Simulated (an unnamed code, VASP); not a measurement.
**C in VASP and in the unnamed code**

```
C
1.0
     2.46764    0.00000    0.00000
    -1.23382    2.13704    0.00000
     0.00000    0.00000    3.79900
C
2
Direct
  0.33333 0.66667 0.50000
  0.66667 0.33333 0.50000
```

Change from the starting cell: the structure that the rattled cell fell into.

Alike in both runs: functional PBE; k mesh 6 × 6 × 8; occupations gaussian, width 0.1 eV; no spin polarisation.

The unnamed code relaxed the structure, and its values are those at the end. VASP's run is a single point on that final structure, the one shown.

|  | VASP | unnamed code |
| --- | --- | --- |
| version | VASP 6.6.1 | unnamed code |
| potentials or method | VASP PAW PBE potentials, release 64 (C) | scalar-relativistic, plane waves, PAW |
| plane-wave cutoff (eV) | 520 | 420 |
| valence electrons in the cell | 8 | 8 |

|  | VASP | unnamed code | unnamed code less VASP |
| --- | --- | --- | --- |
| gap on the k mesh at the Fermi level (eV) | none | none | - |
| pressure (GPa) | 0.4 | 0.0 | -0.38 |

A gap of «none» marks a metal or a gap that the smearing closes. The functional is the same, so the differences come from potentials, cutoffs and numerics.

The k mesh is coarse, so the values compare programs but aren't converged.

Time and hardware:

|  | VASP | unnamed code |
| --- | --- | --- |
| wall time | not given | 23 s |
| run on | 1 core | 1 thread |
| processor | Intel Xeon 6975P-C (Granite Rapids) | Intel Xeon at 2.5 GHz (Skylake/Cascade Lake) |
| launch command | `mpirun -np 1 vasp_std > vasp.out` | `dft run input.yaml --threads 1 --pin off --max-ram 2560MiB --backend cpu --events-out ev --progress --plain --runs-dir out` |

Each time is that of a single run on a shared host, so it is rough. The unnamed code's time covers its whole relaxation, of 22 steps. The unnamed code was a development build. These times show the scale of the cost.
